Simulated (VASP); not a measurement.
# Al2O3 in VASP: notebook

Runs on Al2O3. Level: PBEsol. Tasks: single point, relaxation of the atoms.

Program: VASP 6.6.1. These are calculated values, not measurements. Logs are shortened: lines on timing, memory, paths and dates and some standing lists are left out, and cuts for length are marked.

### 1 The cell of the first run

The typed cell holds 10 atoms: a = 5.281 Å, b = 5.281 Å, c = 5.146 Å, α = 110.92°, β = 110.92°, γ = 65.83°.

### 2 Single point, PBEsol

INCAR reads:

```
SYSTEM = Al2O3
ALGO = Normal ; EDIFF = 1E-6
ENCUT = 600 ; GGA = PS
GGA_COMPAT = .False. ; ISIF = 2
ISMEAR = 0 ; LASPH = .True.
LCHARG = .False. ; LREAL = .False.
LWAVE = .False. ; NBANDS = 35
NELM = 120 ; PREC = Accurate
SIGMA = 0.01
```

KPOINTS reads:

```
k-points
0
Gamma
  3 3 3
  0 0 0
```

POSCAR reads:

```
Al2O3
1.0
    4.4334770000     -2.8698960000      0.0000000000
    4.4334770000      2.8698960000      0.0000000000
   -2.1885520000      0.0000000000      4.6578570000
Al O
4 6
Direct
    0.0764415689      0.2563168574      0.5799183621
    0.9279037551      0.7440772968      0.4226125946
    0.2583722858      0.0745049342      0.0799842790
    0.7460700844      0.9259249713      0.9225680825
    0.1771460565      0.3940506195      0.3515829613
    0.0445294851      0.9576873256      0.2514296959
    0.6082378383      0.8251511079      0.1510660457
    0.8271305668      0.6062108976      0.6510513093
    0.9597765181      0.0424794849      0.7514499473
    0.3960703088      0.1751773736      0.8515232399
```

Potentials or basis: VASP PAW PBE potentials, release 64 (Al, O).

Launch:

```
> cat potpaw_PBE.64/Al/POTCAR potpaw_PBE.64/O/POTCAR > POTCAR
> mpirun -np 1 vasp_std > vasp.out
```

OUTCAR:

```text
SYSTEM = Al2O3
   EDIFF = 1E-6
   ENCUT = 600
   GGA = PS
   ISIF = 2
   ISMEAR = 0
   LASPH = .True.
   LREAL = .False.
   NELM = 120
   PREC = Accurate

 ion  position               nearest neighbor table
   1  0.076  0.256  0.580-  10 1.77   8 1.78   6 1.87   5 1.89   9 2.03   2 2.70   3 2.78   3 2.78
                             2 2.88
   2  0.928  0.744  0.423-   7 1.77   5 1.78   9 1.87   8 1.89   6 2.02   1 2.70   4 2.78   4 2.78
                             1 2.88
   3  0.258  0.075  0.080-   5 1.77   7 1.78   9 1.87  10 1.89   6 2.03   4 2.70   1 2.78   1 2.78
                             4 2.88
   4  0.746  0.926  0.923-   8 1.77  10 1.78   6 1.87   7 1.89   9 2.02   3 2.70   2 2.78   2 2.78
                             3 2.88
   5  0.177  0.394  0.352-   3 1.77   2 1.78   1 1.89
   6  0.045  0.958  0.251-   1 1.87   4 1.87   2 2.02   3 2.03
   7  0.608  0.825  0.151-   2 1.77   3 1.78   4 1.89
   8  0.827  0.606  0.651-   4 1.77   1 1.78   2 1.89
   9  0.960  0.042  0.751-   3 1.87   2 1.87   4 2.02   1 2.03
  10  0.396  0.175  0.852-   1 1.77   4 1.78   3 1.89

  LATTYP: Found a base centered monoclinic cell.
 ALAT       =     8.8669540000
 B/A-ratio  =     0.6473239852
 C/A-ratio  =     0.5804017919
 COS(beta)  =    -0.4252591530

  Lattice vectors:

 A1 = (   4.4334770000,  -2.8698960000,   0.0000000000)
 A2 = (   4.4334770000,   2.8698960000,   0.0000000000)
 A3 = (  -2.1885520000,   0.0000000000,   4.6578570000)

Analysis of symmetry for initial positions (statically):
=====================================================================
 Subroutine PRICEL returns:
 Original cell was already a primitive cell.

 Routine SETGRP: Setting up the symmetry group for a
 base centered monoclinic supercell.

 Subroutine GETGRP returns: Found  1 space group operations
 (whereof  1 operations were pure point group operations)
 out of a pool of  4 trial point group operations.

The static configuration has the point symmetry C_1 .

Analysis of symmetry for dynamics (positions and initial velocities):
=====================================================================
 Subroutine PRICEL returns:
 Original cell was already a primitive cell.

 Routine SETGRP: Setting up the symmetry group for a
 base centered monoclinic supercell.

 Subroutine GETGRP returns: Found  1 space group operations
 (whereof  1 operations were pure point group operations)
 out of a pool of  4 trial point group operations.

The dynamic configuration has the point symmetry C_1 .

 Subroutine INISYM returns: Found  1 space group operations
 (whereof  1 operations are pure point group operations),
 and found     1 'primitive' translations

----------------------------------------------------------------------------------------

                                     Primitive cell

  volume of cell :     118.5296

  direct lattice vectors                    reciprocal lattice vectors
     4.433477000 -2.869896000  0.000000000     0.112778300 -0.174222341  0.052990286
     4.433477000  2.869896000  0.000000000     0.112778300  0.174222341  0.052990286
    -2.188552000  0.000000000  4.657857000     0.000000000  0.000000000  0.214691005

  length of vectors
     5.281289744  5.281289744  5.146395990     0.214196964  0.214196964  0.214691005

  position of ions in fractional coordinates (direct lattice)
     0.076441569  0.256316857  0.579918362
     0.927903755  0.744077297  0.422612595
     0.258372286  0.074504934  0.079984279
     0.746070084  0.925924971  0.922568082
     0.177146056  0.394050619  0.351582961
     0.044529485  0.957687326  0.251429696
     0.608237838  0.825151108  0.151066046
     0.827130567  0.606210898  0.651051309
     0.959776518  0.042479485  0.751449947
     0.396070309  0.175177374  0.851523240

  ion indices of the primitive-cell ions
   primitive index   ion index
                 1           1
                 2           2
                 3           3
                 4           4
                 5           5
                 6           6
                 7           7
                 8           8
                 9           9
                10          10

----------------------------------------------------------------------------------------

 KPOINTS: k-points

Automatic generation of k-mesh.
 Grid dimensions read from file:
 generate k-points for:    3    3    3

 Generating k-lattice:

  Cartesian coordinates                     Fractional coordinates (reciprocal lattice)
     0.037592767 -0.058074114  0.017663429     0.333333333  0.000000000  0.000000000
     0.037592767  0.058074114  0.017663429     0.000000000  0.333333333  0.000000000
     0.000000000  0.000000000  0.071563668     0.000000000  0.000000000  0.333333333

  Length of vectors
     0.071398988  0.071398988  0.071563668

  Shift w.r.t. Gamma in fractional coordinates (k-lattice)
     0.000000000  0.000000000  0.000000000

 Subroutine IBZKPT returns following result:
 ===========================================

 Found     14 irreducible k-points:

 Following reciprocal coordinates:
            Coordinates               Weight
  0.000000  0.000000  0.000000      1.000000
  0.333333 -0.000000  0.000000      2.000000
  0.000000 -0.333333 -0.000000      2.000000
  0.333333  0.333333  0.000000      2.000000
 -0.333333  0.333333  0.000000      2.000000
  0.000000  0.000000  0.333333      2.000000
  0.333333 -0.000000  0.333333      2.000000
  0.000000 -0.333333 -0.333333      2.000000
 -0.333333  0.000000  0.333333      2.000000
 -0.000000  0.333333 -0.333333      2.000000
  0.333333  0.333333  0.333333      2.000000
 -0.333333  0.333333  0.333333      2.000000
 -0.333333  0.333333 -0.333333      2.000000
 -0.333333 -0.333333  0.333333      2.000000
   k-points           NKPTS =     14   k-points in BZ     NKDIM =     14   number of bands    NBANDS=     35
   number of dos      NEDOS =    301   number of ions     NIONS =     10
   total plane-waves  NPLWV =  74088
   dimension x,y,z NGX =    42 NGY =   42 NGZ =   42
   dimension x,y,z NGXF=    84 NGYF=   84 NGZF=   84
   ions per type =               4   6
   NGX,Y,Z   is equivalent  to a cutoff of  13.22, 13.22, 13.57 a.u.
   NGXF,Y,Z  is equivalent  to a cutoff of  26.44, 26.44, 27.13 a.u.
 SYSTEM =  Al2O3
   PREC   = accura    normal or accurate (medium, high low for compatibility)
   ISTART =      0    job   : 0-new  1-cont  2-samecut
   ICHARG =      2    charge: 1-file 2-atom 10-const
   ISPIN  =      1    spin polarized calculation?
   LNONCOLLINEAR =      F non collinear calculations
   LSORBIT =      F    spin-orbit coupling
   LASPH  =      T    aspherical Exc in radial PAW
   ENCUT  =  600.0 eV  44.10 Ry    6.64 a.u.  10.55 10.55 10.28*2*pi/ulx,y,z
   NELM   =    120;   NELMIN=  2; NELMDL= -5     # of ELM steps
   EDIFF  = 0.1E-05   stopping-criterion for ELM
   LREAL  =      F    real-space projection
   EDIFFG = 0.1E-04   stopping-criterion for IOM
   NSW    =      0    number of steps for IOM
   IBRION =     -1    ionic relax: 0-MD 1-quasi-New 2-CG
   NFREE  =      0    steps in history (QN), initial steepest desc. (CG)
   ISIF   =      2    stress and relaxation
   ISYM   =      2    0-nonsym 1-usesym 2-fastsym
   POTIM  = 0.5000    time-step for ionic-motion
   TEBEG  =    0.0;   TEEND  =   0.0 temperature during run
   PSTRESS=    0.0 pullay stress
   NELECT =      48.0000    total number of electrons
   NUPDOWN=      -1.0000    fix difference up-down
   EMIN   =  10.00;   EMAX   =-10.00  energy-range for DOS
   EFERMI =   0.00;   METHOD = LEGACY
   ISMEAR =     0;   SIGMA  =   0.01  broadening in eV -4-tet -1-fermi 0-gaus
   EFERMI_NEDOS =   21; number of points for ismear=-14 and -15
   IALGO  =     38    algorithm
   IMIX   =      4    mixing-type and parameters
     AMIX     =   0.40;   BMIX     =  1.00
     AMIX_MAG =   1.60;   BMIX_MAG =  1.00
  volume/ion in A,a.u.               =      11.85        79.99
  Fermi-wavevector in a.u.,A,eV,Ry     =   1.211192  2.288821 19.959557  1.466986
  Thomas-Fermi vector in A             =   2.346715
   LORBIT       =      0    0 simple, 1 ext, 2 COOP (PROOUT), +10 PAW based schemes
   GGA     = PS    functional components
   LHFCALC =     F    Hartree Fock is set to
   AEXX    =    0.0000 exact exchange contribution
   IVDW    =     0    specifies the selected vdW correction
   LEPSILON=     F    determine dielectric tensor
   LRPA    =     F    only Hartree local field effects (RPA)
 non-spin polarized calculation
 Gauss-broadening in eV      SIGMA  =   0.01
  energy-cutoff  :      600.00
  volume of cell :      118.53
 maximum number of plane-waves:      3975
 NGX is ok and might be reduce to    42
   NGX = 21   NGY = 21   NGZ = 21

 number of electron      48.0000001 magnetization

 Free energy of the ion-electron system (eV)
  ---------------------------------------------------
  ext. energy  EPLUGINS =         0.00000000
  ---------------------------------------------------
  free energy    TOTEN  =       -77.13258342 eV

  energy without entropy =      -77.13258342  energy(sigma->0) =      -77.13258342

 E-fermi :   2.4133     XC(G=0):  -9.7814

 val. band max:        2.3369730673   @ k =   0.0000   0.0000   0.0000
 cond. band min:       6.8612662882   @ k =   0.0000   0.0000   0.0000
 fundamental gap:      4.5242932208
 Fermi energy:         2.4133392473

 k-point     1 :       0.0000    0.0000    0.0000
  band No.  band energies     occupation
      1     -16.1439      2.00000
      2     -14.6099      2.00000
      3     -14.4204      2.00000
      4     -14.3439      2.00000
      5     -13.9835      2.00000
      6     -13.5922      2.00000
[... 27 lines left out ...]
     34      14.0735      0.00000
     35      14.7891      0.00000

 k-point     2 :       0.3333   -0.0000    0.0000
  band No.  band energies     occupation
      1     -15.9620      2.00000
      2     -14.8076      2.00000
      3     -14.5319      2.00000
      4     -14.3953      2.00000
      5     -13.8474      2.00000
      6     -13.6312      2.00000
[... 27 lines left out ...]
     34      14.2033      0.00000
     35      14.7490      0.00000

 k-point     3 :       0.0000   -0.3333   -0.0000
  band No.  band energies     occupation
      1     -15.9619      2.00000
      2     -14.8082      2.00000
      3     -14.5319      2.00000
      4     -14.3947      2.00000
      5     -13.8477      2.00000
      6     -13.6310      2.00000
[... 27 lines left out ...]
     34      14.2030      0.00000
     35      14.7487      0.00000

 k-point     4 :       0.3333    0.3333    0.0000
  band No.  band energies     occupation
      1     -15.8279      2.00000
      2     -14.9513      2.00000
      3     -14.6882      2.00000
      4     -14.1402      2.00000
      5     -13.8548      2.00000
      6     -13.7747      2.00000
[... 27 lines left out ...]
     34      14.0676      0.00000
     35      14.0769      0.00000

 k-point     5 :      -0.3333    0.3333    0.0000
  band No.  band energies     occupation
      1     -15.7517      2.00000
      2     -15.0476      2.00000
      3     -14.6736      2.00000
      4     -14.2243      2.00000
      5     -13.8695      2.00000
      6     -13.6810      2.00000
[... 258 lines left out ...]
 k-point    12 :      -0.3333    0.3333    0.3333
  band No.  band energies     occupation
      1     -15.5472      2.00000
      2     -15.0736      2.00000
      3     -14.7381      2.00000
      4     -14.3567      2.00000
      5     -13.8716      2.00000
      6     -13.7567      2.00000
[... 27 lines left out ...]
     34      14.0356      0.00000
     35      14.2397      0.00000

 k-point    13 :      -0.3333    0.3333   -0.3333
  band No.  band energies     occupation
      1     -15.5473      2.00000
      2     -15.0732      2.00000
      3     -14.7383      2.00000
      4     -14.3570      2.00000
      5     -13.8713      2.00000
      6     -13.7568      2.00000
[... 27 lines left out ...]
     34      14.0354      0.00000
     35      14.2400      0.00000

 k-point    14 :      -0.3333   -0.3333    0.3333
  band No.  band energies     occupation
      1     -15.7306      2.00000
      2     -14.8729      2.00000
      3     -14.5343      2.00000
      4     -14.5156      2.00000
      5     -13.9075      2.00000
      6     -13.7569      2.00000
[... 27 lines left out ...]
     34      13.4337      0.00000
     35      14.5847      0.00000

------------------------ aborting loop because EDIFF is reached ----------------------------------------

  FORCE on cell =-STRESS in cart. coord.  units (eV):
  Direction    XX          YY          ZZ          XY          YZ          ZX
  --------------------------------------------------------------------------------------
  -------------------------------------------------------------------------------------
  Total       -1.6070439     -0.9686030     -1.2163775     -0.0020407      0.0040764      0.6357649
  in kB      -21.7225876    -13.0927121    -16.4419069     -0.0275840      0.0551014      8.5937034
  external PRESSURE =     -17.0857355 kB  Pullay stress =       0.0000000 kB

 VOLUME and BASIS-vectors are now :
 -----------------------------------------------------------------------------
  energy-cutoff  :      600.00
  volume of cell :      118.53
      direct lattice vectors                 reciprocal lattice vectors
     4.433477000 -2.869896000  0.000000000     0.112778300 -0.174222341  0.052990286
     4.433477000  2.869896000  0.000000000     0.112778300  0.174222341  0.052990286
    -2.188552000  0.000000000  4.657857000     0.000000000  0.000000000  0.214691005

 POSITION                                       TOTAL-FORCE (eV/Angst)
 -----------------------------------------------------------------------------------
      0.20610      0.51622      2.70118        -0.018946      0.000395      0.005727
      6.48778     -0.52756      1.96847         0.012181     -0.002191     -0.000576
      1.30075     -0.52768      0.37256        -0.020571     -0.002777      0.000549
      5.39366      0.51616      4.29719         0.010806     -0.001696      0.003110
      1.76293      0.62249      1.63762        -0.002382      0.004408     -0.000395
      3.89304      2.62067      1.17112         0.005478      0.014152     -0.001226
      6.02428      0.62252      0.70364         0.007640      0.005575     -0.004710
      4.92983     -0.63402      3.03250         0.007211     -0.003137     -0.003892
      2.79889     -2.63255      3.50015         0.004868     -0.011385     -0.000885
      0.66901     -0.63394      3.96627        -0.006285     -0.003344      0.002298
 -----------------------------------------------------------------------------------
    total drift:                               -0.000130      0.000084     -0.000122

  FREE ENERGIE OF THE ION-ELECTRON SYSTEM (eV)
  ---------------------------------------------------
  free  energy   TOTEN  =       -77.1325834156 eV

  energy  without entropy=      -77.1325834156  energy(sigma->0) =      -77.13258342
```

Wall time 86 s (1 thread of Intel Xeon 8259CL, shared host); peak memory 0.27 GiB.

Results:

| Quantity | Value |
| --- | --- |
| Free energy | -77.1326 eV |
| Pressure | -1.7 GPa |
| Largest force | 0.021 eV/Å |
| Band gap on the k mesh | 4.52 eV |

Forces in eV/Å, atoms in the order of the input:
```
Al  -0.019  0.000  0.006
Al   0.012 -0.002 -0.001
Al  -0.021 -0.003  0.001
Al   0.011 -0.002  0.003
O   -0.002  0.004  0.000
O    0.005  0.014 -0.001
O    0.008  0.006 -0.005
O    0.007 -0.003 -0.004
O    0.005 -0.011 -0.001
O   -0.006 -0.003  0.002
```

Stress tensor (GPa, compression positive):
```
-2.17  0.00  0.86
 0.00 -1.31  0.01
 0.86  0.01 -1.64
```

Caveat: the k points lie up to 0.45 Å⁻¹ apart; the PAW data sets were made with another functional, which shifts forces and pressure a little.

### 3 Relaxation of the atoms, PBEsol

INCAR reads:

```
PREC = Accurate ; ENCUT = 520
EDIFF = 1E-7 ; ISMEAR = 0
SIGMA = 0.01 ; LREAL = F
LASPH = T ; NELM = 120
ALGO = Normal ; ISIF = 2
LWAVE = F ; LCHARG = F
GGA = PS ; IBRION = 2
NSW = 80 ; EDIFFG = -0.01
GGA_COMPAT = F ; NELMIN = 4
```

KPOINTS reads:

```
regular mesh
0
Gamma
  3 3 3
```

POSCAR reads:

```
Al2O3
1.0
    4.4334770000     -2.8698960000      0.0000000000
    4.4334770000      2.8698960000      0.0000000000
   -2.1885520000      0.0000000000      4.6578570000
Al O
4 6
Direct
    0.0727490000      0.2579760000      0.5810430000
    0.9272510000      0.7420240000      0.4189570000
    0.2579760000      0.0727490000      0.0810430000
    0.7420240000      0.9272510000      0.9189570000
    0.1806220000      0.3926860000      0.3549530000
    0.0426420000      0.9573580000      0.2500000000
    0.6073140000      0.8193780000      0.1450470000
    0.8193780000      0.6073140000      0.6450470000
    0.9573580000      0.0426420000      0.7500000000
    0.3926860000      0.1806220000      0.8549530000
```

Potentials or basis: VASP PAW PBE potentials, release 64 (Al, O).

Launch:

```
> cat potpaw_PBE.64/Al/POTCAR potpaw_PBE.64/O/POTCAR > POTCAR
> mpirun -np 1 vasp_std > vasp.out
```

It took 4.8 min on 1 thread of Intel Xeon 8259CL, shared host; peak memory 0.24 GiB.

Results (log left out):

| Item | Value |
| --- | --- |
| Free energy | -77.1146 eV |
| Energy gained by relaxing | 0.7 meV/atom |
| Ionic steps | 13 |
| Pressure after relaxing | -1.5 GPa |
| Largest force after relaxing | 0.007 eV/Å |
| Band gap on the k mesh | 4.52 eV |

Forces in eV/Å, atoms in the order of the input:
```
Al   0.001 -0.002  0.003
Al  -0.001  0.002 -0.003
Al   0.001  0.002  0.003
Al  -0.001 -0.002 -0.003
O    0.003  0.005  0.003
O    0.000 -0.002  0.000
O   -0.003  0.005 -0.003
O   -0.003 -0.005 -0.003
O    0.000  0.002  0.000
O    0.003 -0.005  0.003
```

Stress tensor (GPa, compression positive):
```
-1.89  0.00  0.92
 0.00 -1.12  0.00
 0.92  0.00 -1.46
```

Step by step:
```csv
step,energy change (eV),largest force (eV/Å),pressure (GPa)
1,0.0000,0.1234,-2.47
2,-0.0030,0.0818,-2.16
3,-0.0037,0.0837,-1.89
4,-0.0052,0.0645,-1.70
5,-0.0054,0.0855,-1.58
6,-0.0063,0.0600,-1.55
7,-0.0067,0.0515,-1.52
8,-0.0070,0.0324,-1.52
9,-0.0070,0.0365,-1.52
10,-0.0072,0.0231,-1.51
11,-0.0073,0.0128,-1.48
12,-0.0073,0.0111,-1.48
13,-0.0073,0.0066,-1.49
```

Final structure:
```
Al O
1.0
     4.43348   -2.86990    0.00000
     4.43348    2.86990    0.00000
    -2.18855    0.00000    4.65786
Al O
4 6
Direct
  0.07388 0.25625 0.57885
  0.92612 0.74375 0.42115
  0.25625 0.07388 0.07885
  0.74375 0.92612 0.92115
  0.17508 0.39365 0.35032
  0.04215 0.95785 0.25000
  0.60635 0.82492 0.14968
  0.82492 0.60635 0.64968
  0.95785 0.04215 0.75000
  0.39365 0.17508 0.85032
```

Levels at points of the mesh, in eV from the valence-band top:
| k point | band 20 | band 21 | band 22 | band 23 | band 24 | band 25 | band 26 | band 27 | band 28 | band 29 |
| --- | --- | --- | --- | --- | --- | --- | --- | --- | --- | --- |
| (0.00, 0.00, 0.00) | -0.94 | -0.62 | -0.62 | -0.11 | 0.00 | 4.52 | 8.24 | 9.08 | 9.23 | 9.42 |

Caveat: the k points lie up to 0.45 Å⁻¹ apart; the PAW data sets were made with another functional, which shifts forces and pressure a little.
